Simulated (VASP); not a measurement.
# ReS (Fm-3m) in VASP: notebook

ReS is run at these levels: PBE; tasks: single point.

All numbers are computed with VASP 6.6.1; they aren't measurements. Logs are shortened: lines on timing, memory, paths and dates and some standing lists are left out, and cuts for length are marked.

## Step 1: The cell of the first run

It takes space group Fm-3m (No. 225, cubic). The conventional cell has a = 5.082 Å, b = 5.082 Å, c = 5.082 Å, α = 90.00°, β = 90.00°, γ = 90.00°. Within 3.4 Å of Re (site symmetry m-3m) lie 6 S at 2.54 Å. S (site symmetry m-3m) has 6 Re at 2.54 Å within 3.4 Å.

## Step 2: Single point, PBE

INCAR reads:

```
SYSTEM = ReS
PREC = Accurate
ENCUT = 600
EDIFF = 1E-6
ISMEAR = 0
SIGMA = 0.1
LREAL = .False.
LASPH = .True.
NELM = 120
ALGO = Normal
ISIF = 2
LWAVE = .False.
LCHARG = .False.
GGA = PE
NBANDS = 14
GGA_COMPAT = .False.
```

KPOINTS reads:

```
Automatic mesh
0
Gamma
  14 14 14
  0 0 0
```

POSCAR reads:

```
ReS
1.0
    0.0000000000      2.5411641827      2.5411641827
    2.5411641827      0.0000000000      2.5411641827
    2.5411641827      2.5411641827      0.0000000000
Re S
1 1
Direct
    0.0000000000      0.0000000000      0.0000000000
    0.5000000000      0.5000000000      0.5000000000
```

Potentials or basis: VASP PAW PBE potentials, release 64 (Re, S).

Launch:

```console
$ cat potpaw_PBE.64/Re/POTCAR potpaw_PBE.64/S/POTCAR > POTCAR
$ mpirun -np 1 vasp_std > vasp.out
```

OUTCAR:

```text
SYSTEM = ReS
   PREC = Accurate
   ENCUT = 600
   EDIFF = 1E-6
   ISMEAR = 0
   LREAL = .False.
   LASPH = .True.
   NELM = 120
   ISIF = 2
   GGA = PE

 ion  position               nearest neighbor table
   1  0.000  0.000  0.000-   2 2.54   2 2.54   2 2.54   2 2.54   2 2.54   2 2.54
   2  0.500  0.500  0.500-   1 2.54   1 2.54   1 2.54   1 2.54   1 2.54   1 2.54

  LATTYP: Found a face centered cubic cell.
 ALAT       =     5.0823283654

  Lattice vectors:

 A1 = (   0.0000000000,   2.5411641827,   2.5411641827)
 A2 = (   2.5411641827,   0.0000000000,   2.5411641827)
 A3 = (   2.5411641827,   2.5411641827,   0.0000000000)

Analysis of symmetry for initial positions (statically):
=====================================================================
 Subroutine PRICEL returns:
 Original cell was already a primitive cell.

 Routine SETGRP: Setting up the symmetry group for a
 face centered cubic supercell.

 Subroutine GETGRP returns: Found 48 space group operations
 (whereof 48 operations were pure point group operations)
 out of a pool of 48 trial point group operations.

The static configuration has the point symmetry O_h .

Analysis of symmetry for dynamics (positions and initial velocities):
=====================================================================
 Subroutine PRICEL returns:
 Original cell was already a primitive cell.

 Routine SETGRP: Setting up the symmetry group for a
 face centered cubic supercell.

 Subroutine GETGRP returns: Found 48 space group operations
 (whereof 48 operations were pure point group operations)
 out of a pool of 48 trial point group operations.

The dynamic configuration has the point symmetry O_h .

 Subroutine INISYM returns: Found 48 space group operations
 (whereof 48 operations are pure point group operations),
 and found     1 'primitive' translations

----------------------------------------------------------------------------------------

                                     Primitive cell

  volume of cell :      32.8192

  direct lattice vectors                    reciprocal lattice vectors
     0.000000000  2.541164183  2.541164183    -0.196760211  0.196760211  0.196760211
     2.541164183  0.000000000  2.541164183     0.196760211 -0.196760211  0.196760211
     2.541164183  2.541164183  0.000000000     0.196760211  0.196760211 -0.196760211

  length of vectors
     3.593748851  3.593748851  3.593748851     0.340798682  0.340798682  0.340798682

  position of ions in fractional coordinates (direct lattice)
     0.000000000  0.000000000  0.000000000
     0.500000000  0.500000000  0.500000000

  ion indices of the primitive-cell ions
   primitive index   ion index
                 1           1
                 2           2

----------------------------------------------------------------------------------------

 KPOINTS: Automatic mesh

Automatic generation of k-mesh.
 Grid dimensions read from file:
 generate k-points for:   14   14   14

 Generating k-lattice:

  Cartesian coordinates                     Fractional coordinates (reciprocal lattice)
    -0.014054301  0.014054301  0.014054301     0.071428571  0.000000000  0.000000000
     0.014054301 -0.014054301  0.014054301     0.000000000  0.071428571  0.000000000
     0.014054301  0.014054301 -0.014054301     0.000000000  0.000000000  0.071428571

  Length of vectors
     0.024342763  0.024342763  0.024342763

  Shift w.r.t. Gamma in fractional coordinates (k-lattice)
     0.000000000  0.000000000  0.000000000

 Subroutine IBZKPT returns following result:
 ===========================================

 Found    104 irreducible k-points:

 Following reciprocal coordinates:
            Coordinates               Weight
  0.000000  0.000000  0.000000      1.000000
  0.071429  0.000000  0.000000      8.000000
  0.142857  0.000000  0.000000      8.000000
  0.214286  0.000000  0.000000      8.000000
  0.285714  0.000000  0.000000      8.000000
  0.357143  0.000000  0.000000      8.000000
[... 16 lines left out ...]
  0.214286  0.142857  0.000000     24.000000
  0.285714  0.142857  0.000000     24.000000
 [... further k-points ...]
   k-points           NKPTS =    104   k-points in BZ     NKDIM =    104   number of bands    NBANDS=     14
   number of dos      NEDOS =    301   number of ions     NIONS =      2
   total plane-waves  NPLWV =  27000
   dimension x,y,z NGX =    30 NGY =   30 NGZ =   30
   dimension x,y,z NGXF=    60 NGYF=   60 NGZF=   60
   ions per type =               1   1
   NGX,Y,Z   is equivalent  to a cutoff of  13.88, 13.88, 13.88 a.u.
   NGXF,Y,Z  is equivalent  to a cutoff of  27.76, 27.76, 27.76 a.u.
 SYSTEM =  ReS
   PREC   = accura    normal or accurate (medium, high low for compatibility)
   ISTART =      0    job   : 0-new  1-cont  2-samecut
   ICHARG =      2    charge: 1-file 2-atom 10-const
   ISPIN  =      1    spin polarized calculation?
   LNONCOLLINEAR =      F non collinear calculations
   LSORBIT =      F    spin-orbit coupling
   LASPH  =      T    aspherical Exc in radial PAW
   ENCUT  =  600.0 eV  44.10 Ry    6.64 a.u.   7.18  7.18  7.18*2*pi/ulx,y,z
   NELM   =    120;   NELMIN=  2; NELMDL= -5     # of ELM steps
   EDIFF  = 0.1E-05   stopping-criterion for ELM
   LREAL  =      F    real-space projection
   EDIFFG = 0.1E-04   stopping-criterion for IOM
   NSW    =      0    number of steps for IOM
   IBRION =     -1    ionic relax: 0-MD 1-quasi-New 2-CG
   NFREE  =      0    steps in history (QN), initial steepest desc. (CG)
   ISIF   =      2    stress and relaxation
   ISYM   =      2    0-nonsym 1-usesym 2-fastsym
   POTIM  = 0.5000    time-step for ionic-motion
   TEBEG  =    0.0;   TEEND  =   0.0 temperature during run
   PSTRESS=    0.0 pullay stress
   NELECT =      13.0000    total number of electrons
   NUPDOWN=      -1.0000    fix difference up-down
   EMIN   =  10.00;   EMAX   =-10.00  energy-range for DOS
   EFERMI =   0.00;   METHOD = LEGACY
   ISMEAR =     0;   SIGMA  =   0.10  broadening in eV -4-tet -1-fermi 0-gaus
   EFERMI_NEDOS =   21; number of points for ismear=-14 and -15
   IALGO  =     38    algorithm
   IMIX   =      4    mixing-type and parameters
     AMIX     =   0.40;   BMIX     =  1.00
     AMIX_MAG =   1.60;   BMIX_MAG =  1.00
  volume/ion in A,a.u.               =      16.41       110.74
  Fermi-wavevector in a.u.,A,eV,Ry     =   1.202301  2.272020 19.667600  1.445528
  Thomas-Fermi vector in A             =   2.338086
   LORBIT       =      0    0 simple, 1 ext, 2 COOP (PROOUT), +10 PAW based schemes
   GGA     = PE    functional components
   LHFCALC =     F    Hartree Fock is set to
   AEXX    =    0.0000 exact exchange contribution
   IVDW    =     0    specifies the selected vdW correction
   LEPSILON=     F    determine dielectric tensor
   LRPA    =     F    only Hartree local field effects (RPA)
 non-spin polarized calculation
 Gauss-broadening in eV      SIGMA  =   0.10
  energy-cutoff  :      600.00
  volume of cell :       32.82
 maximum number of plane-waves:      1113
 NGX is ok and might be reduce to    30

 number of electron      13.0000001 magnetization

 Free energy of the ion-electron system (eV)
  ---------------------------------------------------
  ext. energy  EPLUGINS =         0.00000000
  ---------------------------------------------------
  free energy    TOTEN  =       -14.36430185 eV

  energy without entropy =      -14.34366522  energy(sigma->0) =      -14.35398353

 E-fermi :   7.8302     XC(G=0): -11.9318

 val. band max:        7.8290229736   @ k =  -0.2857   0.2143   0.0714
 cond. band min:       7.8325246154   @ k =   0.5000   0.2857   0.0000
 fundamental gap:      0.0035016418
 Fermi energy:         7.8302232019

 k-point     1 :       0.0000    0.0000    0.0000
  band No.  band energies     occupation
      1      -8.3540      2.00000
      2       4.9404      2.00000
      3       4.9404      2.00000
      4       4.9404      2.00000
      5       5.4600      2.00000
      6       5.4600      2.00000
      7       5.4600      2.00000
      8       5.7765      2.00000
      9       5.7765      2.00000
     10       9.4993      0.00000
     11      17.0460      0.00000
     12      20.1714      0.00000
     13      20.1714      0.00000
     14      20.1714      0.00000

 k-point     2 :       0.0714    0.0000    0.0000
  band No.  band energies     occupation
      1      -8.2854      2.00000
      2       4.2297      2.00000
      3       4.3391      2.00000
      4       4.3391      2.00000
      5       5.5711      2.00000
      6       5.5711      2.00000
      7       5.8328      2.00000
      8       6.4473      2.00000
      9       6.4473      2.00000
     10       9.8929      0.00000
     11      17.1175      0.00000
     12      19.7477      0.00000
     13      19.9243      0.00000
     14      19.9243      0.00000

 k-point     3 :       0.1429    0.0000    0.0000
  band No.  band energies     occupation
      1      -8.0854      2.00000
      2       3.1248      2.00000
      3       3.5794      2.00000
      4       3.5794      2.00000
      5       5.7999      2.00000
      6       5.7999      2.00000
      7       6.1578      2.00000
      8       7.5087      1.99999
      9       7.5087      1.99999
     10      10.8289      0.00000
     11      16.9274      0.00000
     12      19.1374      0.00000
     13      19.1374      0.00000
     14      19.3069      0.00000
[... 324 lines left out ...]
 k-point    23 :       0.2143    0.1429    0.0000
  band No.  band energies     occupation
      1      -7.8046      2.00000
      2       1.7360      2.00000
      3       3.5186      2.00000
      4       3.6439      2.00000
      5       5.1436      2.00000
      6       6.1793      2.00000
      7       7.1083      2.00000
      8       7.4344      2.00000
      9       8.2538      0.00000
     10      12.6878      0.00000
     11      16.5952      0.00000
     12      17.3955      0.00000
     13      17.9136      0.00000
     14      18.7022      0.00000

 k-point    24 :       0.2857    0.1429    0.0000
  band No.  band energies     occupation
      1      -7.5062      2.00000
      2       1.1220      2.00000
      3       2.7990      2.00000
      4       3.1099      2.00000
      5       5.4217      2.00000
      6       6.6434      2.00000
      7       7.3307      2.00000
      8       8.1750      0.00000
      9       9.2753      0.00000
     10      13.5183      0.00000
     11      15.0197      0.00000
     12      16.9376      0.00000
     13      17.2126      0.00000
     14      19.2444      0.00000

 [... further k-points ...]

------------------------ aborting loop because EDIFF is reached ----------------------------------------

  FORCE on cell =-STRESS in cart. coord.  units (eV):
  Direction    XX          YY          ZZ          XY          YZ          ZX
  --------------------------------------------------------------------------------------
  -------------------------------------------------------------------------------------
  Total       -2.9536638     -2.9536638     -2.9536638      0.0000000      0.0000000     -0.0000000
  in kB     -144.1927646   -144.1927646   -144.1927646      0.0000000      0.0000000     -0.0000000
  external PRESSURE =    -144.1927646 kB  Pullay stress =       0.0000000 kB

 VOLUME and BASIS-vectors are now :
 -----------------------------------------------------------------------------
  energy-cutoff  :      600.00
  volume of cell :       32.82
      direct lattice vectors                 reciprocal lattice vectors
     0.000000000  2.541164183  2.541164183    -0.196760211  0.196760211  0.196760211
     2.541164183  0.000000000  2.541164183     0.196760211 -0.196760211  0.196760211
     2.541164183  2.541164183  0.000000000     0.196760211  0.196760211 -0.196760211

 POSITION                                       TOTAL-FORCE (eV/Angst)
 -----------------------------------------------------------------------------------
      0.00000      0.00000      0.00000        -0.000000     -0.000000     -0.000000
      2.54116      2.54116      2.54116         0.000000      0.000000      0.000000
 -----------------------------------------------------------------------------------
    total drift:                               -0.000000     -0.000000      0.000000

  FREE ENERGIE OF THE ION-ELECTRON SYSTEM (eV)
  ---------------------------------------------------
  free  energy   TOTEN  =       -14.3643018463 eV

  energy  without entropy=      -14.3436652199  energy(sigma->0) =      -14.35398353
```

It took 68 s on 1 thread of Intel Xeon 8481C, shared host; peak memory 0.21 GiB.

What came out:

```yaml
Free_energy: -14.3643 eV
Pressure: -14.4 GPa
Band_gap_on_the_k_mesh: zero (an odd number of electrons rules out a gap without spin polarisation)
```

Caveat: the cell stands under tension; spin-orbit coupling is left out, which moves the levels of the heavy elements; an odd number of electrons without spin polarisation forces a metal; a magnetic or distorted state may lie lower.

## Step 3: Single point, PBE

This run uses another cell than the first one, of 12.83 Å³/atom.

INCAR reads:

```
SYSTEM = ReS
  ALGO = Normal
  EDIFF = 1E-6
  ENCUT = 600
  GGA = PE
  GGA_COMPAT = .FALSE.
  ISIF = 2
  ISMEAR = 0
  LASPH = .TRUE.
  LCHARG = .FALSE.
  LREAL = .FALSE.
  LWAVE = .FALSE.
  NBANDS = 14
  NELM = 120
  PREC = Accurate
  SIGMA = 0.1
```

KPOINTS reads:

```
k-points
0
G
  14 14 14
  0 0 0
```

POSCAR reads:

```
ReS
1.0
    0.0000000000      2.3409994641      2.3409994641
    2.3409994641      0.0000000000      2.3409994641
    2.3409994641      2.3409994641      0.0000000000
Re S
1 1
Direct
    0.0000000000      0.0000000000      0.0000000000
    0.5000000000      0.5000000000      0.5000000000
```

Potentials or basis: VASP PAW PBE potentials, release 64 (Re, S).

Launch:

```console
$ cat potpaw_PBE.64/Re/POTCAR potpaw_PBE.64/S/POTCAR > POTCAR
$ mpirun -np 1 vasp_std > vasp.out
```

Wall time 71 s (1 thread of Intel Xeon (Emerald Rapids), shared host); peak memory 0.19 GiB.

The run converged. Its results:

- Free energy: -13.9622 eV
- Pressure: 46.2 GPa
- Band gap on the k mesh: zero (an odd number of electrons rules out a gap without spin polarisation)

Levels at points of the mesh, in eV from the Fermi level:
```csv
k point,band 4,band 5,band 6,band 7,band 8,band 9
"(0.00, 0.00, 0.00)",-3.73,-3.25,-3.25,-3.25,-3.17,-3.17
"(0.50, 0.00, 0.00)",-7.86,-0.40,-0.40,0.40,2.15,6.08
"(0.50, 0.50, 0.00)",-5.02,-5.02,-1.78,0.56,0.59,0.59
```

Caveat: the cell stands under pressure; spin-orbit coupling is left out, which moves the levels of the heavy elements; an odd number of electrons without spin polarisation forces a metal; a magnetic or distorted state may lie lower.

## Step 4: Single point, PBE

This run uses another cell than the first one, of 15.51 Å³/atom.

INCAR reads:

```
ALGO = Normal
EDIFF = 1E-6
ENCUT = 600
GGA = PE
GGA_COMPAT = False
ISIF = 2
ISMEAR = 0
LASPH = True
LCHARG = False
LREAL = False
LWAVE = False
NBANDS = 14
NELM = 120
PREC = Accurate
SIGMA = 0.1
```

KPOINTS reads:

```
k-points
0
Gamma
  14 14 14
```

POSCAR reads:

```
ReS
1.0
    0.0000000000      2.4940947238      2.4940947238
    2.4940947238      0.0000000000      2.4940947238
    2.4940947238      2.4940947238      0.0000000000
Re S
1 1
Direct
    0.0000000000      0.0000000000      0.0000000000
    0.5000000000      0.5000000000      0.5000000000
```

Potentials or basis: VASP PAW PBE potentials, release 64 (Re, S).

Launch:

```console
$ cat potpaw_PBE.64/Re/POTCAR potpaw_PBE.64/S/POTCAR > POTCAR
$ mpirun -np 1 vasp_std > vasp.out
```

OUTCAR:

```text
EDIFF = 1E-6
   ENCUT = 600
   GGA = PE
   ISIF = 2
   ISMEAR = 0
   LASPH = True
   LREAL = False
   NELM = 120
   PREC = Accurate

 ion  position               nearest neighbor table
   1  0.000  0.000  0.000-   2 2.49   2 2.49   2 2.49   2 2.49   2 2.49   2 2.49
   2  0.500  0.500  0.500-   1 2.49   1 2.49   1 2.49   1 2.49   1 2.49   1 2.49

  LATTYP: Found a face centered cubic cell.
 ALAT       =     4.9881894476

  Lattice vectors:

 A1 = (   0.0000000000,   2.4940947238,   2.4940947238)
[... 594 lines left out ...]
------------------------ aborting loop because EDIFF is reached ----------------------------------------

  FORCE on cell =-STRESS in cart. coord.  units (eV):
  Direction    XX          YY          ZZ          XY          YZ          ZX
  --------------------------------------------------------------------------------------
  -------------------------------------------------------------------------------------
  Total       -1.1969378     -1.1969378     -1.1969378      0.0000000     -0.0000000      0.0000000
  in kB      -61.8035385    -61.8035385    -61.8035385      0.0000000     -0.0000000      0.0000000
  external PRESSURE =     -61.8035385 kB  Pullay stress =       0.0000000 kB

 VOLUME and BASIS-vectors are now :
 -----------------------------------------------------------------------------
  energy-cutoff  :      600.00
  volume of cell :       31.03
      direct lattice vectors                 reciprocal lattice vectors
     0.000000000  2.494094724  2.494094724    -0.200473541  0.200473541  0.200473541
     2.494094724  0.000000000  2.494094724     0.200473541 -0.200473541  0.200473541
     2.494094724  2.494094724  0.000000000     0.200473541  0.200473541 -0.200473541

 POSITION                                       TOTAL-FORCE (eV/Angst)
 -----------------------------------------------------------------------------------
      0.00000      0.00000      0.00000        -0.000000     -0.000000     -0.000000
      2.49409      2.49409      2.49409         0.000000      0.000000      0.000000
 -----------------------------------------------------------------------------------
    total drift:                                0.000000      0.000000      0.000000

  FREE ENERGIE OF THE ION-ELECTRON SYSTEM (eV)
  ---------------------------------------------------
  free  energy   TOTEN  =       -14.4818578111 eV

  energy  without entropy=      -14.4631325766  energy(sigma->0) =      -14.47249519
```

OSZICAR:

```text
N       E                     dE             d eps       ncg     rms          rms(c)
DAV:   1     0.440105775709E+02    0.44011E+02   -0.64508E+03  4590   0.105E+03
DAV:   2    -0.130520391640E+02   -0.57063E+02   -0.52519E+02  4896   0.241E+02
DAV:   3    -0.150639408868E+02   -0.20119E+01   -0.19955E+01  4440   0.485E+01
DAV:   4    -0.150750590686E+02   -0.11118E-01   -0.11104E-01  3728   0.262E+00
DAV:   5    -0.150754796144E+02   -0.42055E-03   -0.42046E-03  4586   0.490E-01    0.247E+01
DAV:   6    -0.145116995272E+02    0.56378E+00   -0.17011E+00  4940   0.312E+01    0.965E+00
DAV:   7    -0.144877155235E+02    0.23984E-01   -0.88839E-02  4830   0.422E+00    0.514E+00
DAV:   8    -0.144820453805E+02    0.56701E-02   -0.17328E-02  4776   0.200E+00    0.487E-01
DAV:   9    -0.144818352708E+02    0.21011E-03   -0.92764E-04  4302   0.223E-01    0.292E-01
DAV:  10    -0.144818696751E+02   -0.34404E-04   -0.18141E-04  4836   0.285E-01    0.182E-02
DAV:  11    -0.144818590457E+02    0.10629E-04   -0.13084E-05  4656   0.969E-02    0.135E-02
DAV:  12    -0.144818576956E+02    0.13501E-05   -0.78327E-07  2092   0.935E-03    0.283E-03
DAV:  13    -0.144818578111E+02   -0.11551E-06   -0.16343E-07  1816   0.906E-03
   1 F= -.14481858E+02 E0= -.14472495E+02  d E =-.187252E-01
```

Wall time 43 s (1 thread of Intel Xeon 8481C, shared host); peak memory 0.2 GiB.

Results:

| Property | Result |
| --- | --- |
| Free energy | -14.4819 eV |
| Pressure | -6.2 GPa |
| Band gap on the k mesh | zero (an odd number of electrons rules out a gap without spin polarisation) |

Caveat: the cell stands under tension; spin-orbit coupling is left out, which moves the levels of the heavy elements; an odd number of electrons without spin polarisation forces a metal; a magnetic or distorted state may lie lower.

## Step 5: Overview

```tsv
cell	gap on the mesh (eV)	pressure (GPa)
a = 3.594 Å, angles 60.0°, 2 atoms	none	-14.4
a = 3.311 Å, angles 60.0°, 2 atoms	none	46.2
a = 3.527 Å, angles 60.0°, 2 atoms	none	-6.2
```

Alike in all rows: task single point; level PBE; potentials or basis VASP PAW PBE potentials, release 64 (Re, S); no spin polarisation; k mesh 14 × 14 × 14; cutoff (eV) 600; smearing gaussian 0.1 eV.

Caveats: spin-orbit coupling is left out, which moves the levels of the heavy elements; an odd number of electrons without spin polarisation forces a metal; a magnetic or distorted state may lie lower; the cell stands under tension (at least some runs); the cell stands under pressure (at least some runs).

Total energies depend on the potentials used, so only differences within one code and one set of settings carry meaning.
